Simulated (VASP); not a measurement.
# Sc (Pm-3m) in VASP: a series of runs

Runs on Sc. Level: PBE. Tasks: single point.

Program: VASP 6.6.1. These are calculated values, not measurements. Logs are shortened: lines on timing, memory, paths and dates and some standing lists are left out, and cuts for length are marked.

**1. The cell of the first run**

It takes space group Pm-3m (No. 221, cubic). The conventional cell has a = 2.908 Å, b = 2.908 Å, c = 2.908 Å, α = 90.00°, β = 90.00°, γ = 90.00°. Within 3.8 Å of Sc (site symmetry m-3m) lie 6 Sc at 2.91 Å.

**2. Single point, PBE (volume scaled by 0.9405)**

INCAR reads:

```
SYSTEM = Sc
PREC = Accurate
ENCUT = 520
EDIFF = 1E-6
ISMEAR = -1
SIGMA = 0.05
LREAL = .False.
LASPH = .True.
NELM = 100
ALGO = Normal
ISIF = 2
LWAVE = .False.
LCHARG = .False.
GGA = PE
NBANDS = 12
```

KPOINTS reads:

```
Automatic mesh
0
Gamma
  12 12 12
  0 0 0
```

POSCAR reads:

```
Sc
1.0
    2.9083820070      0.0000000000      0.0000000000
    0.0000000000      2.9083820070      0.0000000000
    0.0000000000      0.0000000000      2.9083820070
Sc
1
Direct
    0.0000000000      0.0000000000      0.0000000000
```

Potentials or basis: VASP PAW PBE potentials, release 64 (Sc_sv).

Launch:

```console
$ cat potpaw_PBE.64/Sc_sv/POTCAR > POTCAR
$ mpirun -np 1 vasp_std > vasp.out
```

OUTCAR:

```text
SYSTEM = Sc
   PREC = Accurate
   ENCUT = 520
   EDIFF = 1E-6
   ISMEAR = -1
   LREAL = .False.
   LASPH = .True.
   NELM = 100
   ISIF = 2
   GGA = PE

 ion  position               nearest neighbor table
   1  0.000  0.000  0.000-

  LATTYP: Found a simple cubic cell.
 ALAT       =     2.9083820070

  Lattice vectors:

 A1 = (   2.9083820070,   0.0000000000,   0.0000000000)
 A2 = (   0.0000000000,   2.9083820070,   0.0000000000)
 A3 = (   0.0000000000,   0.0000000000,   2.9083820070)

Analysis of symmetry for initial positions (statically):
=====================================================================
 Subroutine PRICEL returns:
 Original cell was already a primitive cell.

 Routine SETGRP: Setting up the symmetry group for a
 simple cubic supercell.

 Subroutine GETGRP returns: Found 48 space group operations
[... 9 lines left out ...]

 Routine SETGRP: Setting up the symmetry group for a
 simple cubic supercell.

 Subroutine GETGRP returns: Found 48 space group operations
[... 11 lines left out ...]
                                     Primitive cell

  volume of cell :      24.6011

  direct lattice vectors                    reciprocal lattice vectors
     2.908382007  0.000000000  0.000000000     0.343833787  0.000000000  0.000000000
     0.000000000  2.908382007  0.000000000     0.000000000  0.343833787  0.000000000
     0.000000000  0.000000000  2.908382007     0.000000000  0.000000000  0.343833787

  length of vectors
     2.908382007  2.908382007  2.908382007     0.343833787  0.343833787  0.343833787

  position of ions in fractional coordinates (direct lattice)
     0.000000000  0.000000000  0.000000000

  ion indices of the primitive-cell ions
   primitive index   ion index
                 1           1

----------------------------------------------------------------------------------------

 KPOINTS: Automatic mesh

Automatic generation of k-mesh.
 Grid dimensions read from file:
 generate k-points for:   12   12   12

 Generating k-lattice:

  Cartesian coordinates                     Fractional coordinates (reciprocal lattice)
     0.028652816  0.000000000  0.000000000     0.083333333  0.000000000  0.000000000
     0.000000000  0.028652816  0.000000000     0.000000000  0.083333333  0.000000000
     0.000000000  0.000000000  0.028652816     0.000000000  0.000000000  0.083333333

  Length of vectors
     0.028652816  0.028652816  0.028652816

[... 49 lines left out ...]
   LSORBIT =      F    spin-orbit coupling
   LASPH  =      T    aspherical Exc in radial PAW
   ENCUT  =  520.0 eV  38.22 Ry    6.18 a.u.   5.41  5.41  5.41*2*pi/ulx,y,z
   NELM   =    100;   NELMIN=  2; NELMDL= -5     # of ELM steps
   EDIFF  = 0.1E-05   stopping-criterion for ELM
   LREAL  =      F    real-space projection
[... 7 lines left out ...]
   TEBEG  =    0.0;   TEEND  =   0.0 temperature during run
   PSTRESS=    0.0 pullay stress
   NELECT =      11.0000    total number of electrons
   NUPDOWN=      -1.0000    fix difference up-down
   EMIN   =  10.00;   EMAX   =-10.00  energy-range for DOS
   EFERMI =   0.00;   METHOD = LEGACY
   ISMEAR =    -1;   SIGMA  =   0.05  broadening in eV -4-tet -1-fermi 0-gaus
   EFERMI_NEDOS =   21; number of points for ismear=-14 and -15
   IALGO  =     38    algorithm
   IMIX   =      4    mixing-type and parameters
     AMIX     =   0.40;   BMIX     =  1.00
     AMIX_MAG =   1.60;   BMIX_MAG =  1.00
  volume/ion in A,a.u.               =      24.60       166.02
  Fermi-wavevector in a.u.,A,eV,Ry     =   1.251856  2.365664 21.322271  1.567143
  Thomas-Fermi vector in A             =   2.385784
   LORBIT       =      0    0 simple, 1 ext, 2 COOP (PROOUT), +10 PAW based schemes
   GGA     = PE    functional components
   LHFCALC =     F    Hartree Fock is set to
   AEXX    =    0.0000 exact exchange contribution
   IVDW    =     0    specifies the selected vdW correction
   LEPSILON=     F    determine dielectric tensor
   LRPA    =     F    only Hartree local field effects (RPA)
 non-spin polarized calculation
  energy-cutoff  :      520.00
  volume of cell :       24.60
 maximum number of plane-waves:       691
 NGX is ok and might be reduce to    24
   NGX = 11   NGY = 11   NGZ = 11

 number of electron      10.9999999 magnetization

 Free energy of the ion-electron system (eV)
  ---------------------------------------------------
  ext. energy  EPLUGINS =         0.00000000
  ---------------------------------------------------
  free energy    TOTEN  =        -5.48234808 eV

  energy without entropy =       -5.45785324  energy(sigma->0) =       -5.47010066

 E-fermi :   3.8230     XC(G=0):  -9.8185

 val. band max:        3.8197835607   @ k =   0.2500   0.2500   0.0000
 cond. band min:       3.8452325422   @ k =   0.4167   0.1667   0.1667
 fundamental gap:      0.0254489816
 Fermi energy:         3.8230361332

 k-point     1 :       0.0000    0.0000    0.0000
  band No.  band energies     occupation
      1     -45.7701      2.00000
      2     -24.0961      2.00000
      3     -24.0961      2.00000
      4     -24.0961      2.00000
      5      -1.2994      2.00000
      6       3.2625      1.99997
      7       3.2625      1.99997
      8       7.8153      0.00000
      9       7.8153      0.00000
     10       7.8153      0.00000
     11      16.5468      0.00000
     12      16.5468      0.00000
[... 331 lines left out ...]
 k-point    24 :       0.4167    0.3333    0.0000
  band No.  band energies     occupation
      1     -45.6397      2.00000
      2     -24.6084      2.00000
      3     -24.4877      2.00000
      4     -24.0061      2.00000
      5       2.1842      2.00000
      6       3.6893      1.87111
      7       5.8854      0.00000
      8       6.5164      0.00000
      9       6.7844      0.00000
     10       6.8335      0.00000
     11      10.2624      0.00000
     12      14.3002      0.00000

 [... further k-points ...]

------------------------ aborting loop because EDIFF is reached ----------------------------------------

  FORCE on cell =-STRESS in cart. coord.  units (eV):
  Direction    XX          YY          ZZ          XY          YZ          ZX
  --------------------------------------------------------------------------------------
  -------------------------------------------------------------------------------------
  Total        0.3557264      0.3557264      0.3557264      0.0000000     -0.0000000      0.0000000
  in kB       23.1671369     23.1671369     23.1671369      0.0000000     -0.0000000      0.0000000
  external PRESSURE =      23.1671369 kB  Pullay stress =       0.0000000 kB

 VOLUME and BASIS-vectors are now :
 -----------------------------------------------------------------------------
  energy-cutoff  :      520.00
  volume of cell :       24.60
      direct lattice vectors                 reciprocal lattice vectors
     2.908382007  0.000000000  0.000000000     0.343833787  0.000000000  0.000000000
     0.000000000  2.908382007  0.000000000     0.000000000  0.343833787  0.000000000
     0.000000000  0.000000000  2.908382007     0.000000000  0.000000000  0.343833787

 POSITION                                       TOTAL-FORCE (eV/Angst)
 -----------------------------------------------------------------------------------
      0.00000      0.00000      0.00000         0.000000      0.000000      0.000000
 -----------------------------------------------------------------------------------
    total drift:                                0.000000     -0.000000      0.000000

  FREE ENERGIE OF THE ION-ELECTRON SYSTEM (eV)
  ---------------------------------------------------
  free  energy   TOTEN  =        -5.4823480750 eV

  energy  without entropy=       -5.4578532414  energy(sigma->0) =       -5.47010066
```

stdout:

```text
POSCAR found type information on POSCAR Sc
 POSCAR found :  1 types and       1 ions
 scaLAPACK will be used
 LDA part: xc-table for (Slater+PW92), standard interpolation
 POSCAR, INCAR and KPOINTS ok, starting setup
 FFT: planning ... GRIDC
 FFT: planning ... GRID_SOFT
 FFT: planning ... GRID
 WAVECAR not read
 entering main loop
```

It took 7.2 s on 1 thread of Intel Xeon 6975P-C, shared host; peak memory 0.15 GiB.

Results:

```
Free energy : -5.4823 eV
Pressure    : 2.3 GPa
```

**3. Single point, PBE (volume scaled by 0.97)**

INCAR reads:

```
SYSTEM = Sc
  ALGO = Normal
  EDIFF = 1E-7
  ENCUT = 520
  GGA = PE
  ISIF = 2
  ISMEAR = -1
  LASPH = .True.
  LCHARG = .False.
  LREAL = .False.
  LWAVE = .False.
  NBANDS = 12
  NELM = 60
  PREC = Accurate
  SIGMA = 0.05
```

KPOINTS reads:

```
k-points
0
Gamma
  12 12 12
  0 0 0
```

POSCAR reads:

```
Sc
1.0
    2.9384778900      0.0000000000      0.0000000000
    0.0000000000      2.9384778900      0.0000000000
    0.0000000000      0.0000000000      2.9384778900
Sc
1
Direct
    0.0000000000      0.0000000000      0.0000000000
```

Potentials or basis: VASP PAW PBE potentials, release 64 (Sc_sv).

Launch:

```console
$ cat potpaw_PBE.64/Sc_sv/POTCAR > POTCAR
$ mpirun -np 1 vasp_std > vasp.out
```

It took 7.8 s on 1 thread of Intel Xeon 6975P-C, shared host; peak memory 0.15 GiB.

The run converged. Its results:

- Free energy: -5.4909 eV
- Pressure: 1.1 GPa

Levels at points of the mesh, in eV from the Fermi level:
```tsv
k point	band 3	band 4	band 5	band 6	band 7	band 8
(0.00, 0.00, 0.00)	-28.00	-28.00	-5.07	-0.53	-0.53	3.86
(0.50, 0.00, 0.00)	-27.95	-27.95	-1.67	-0.51	0.09	2.27
(0.50, 0.50, 0.00)	-28.48	-27.90	-1.81	0.24	2.63	2.63
(0.50, 0.50, 0.50)	-28.41	-28.41	-0.50	-0.50	-0.50	4.87
```
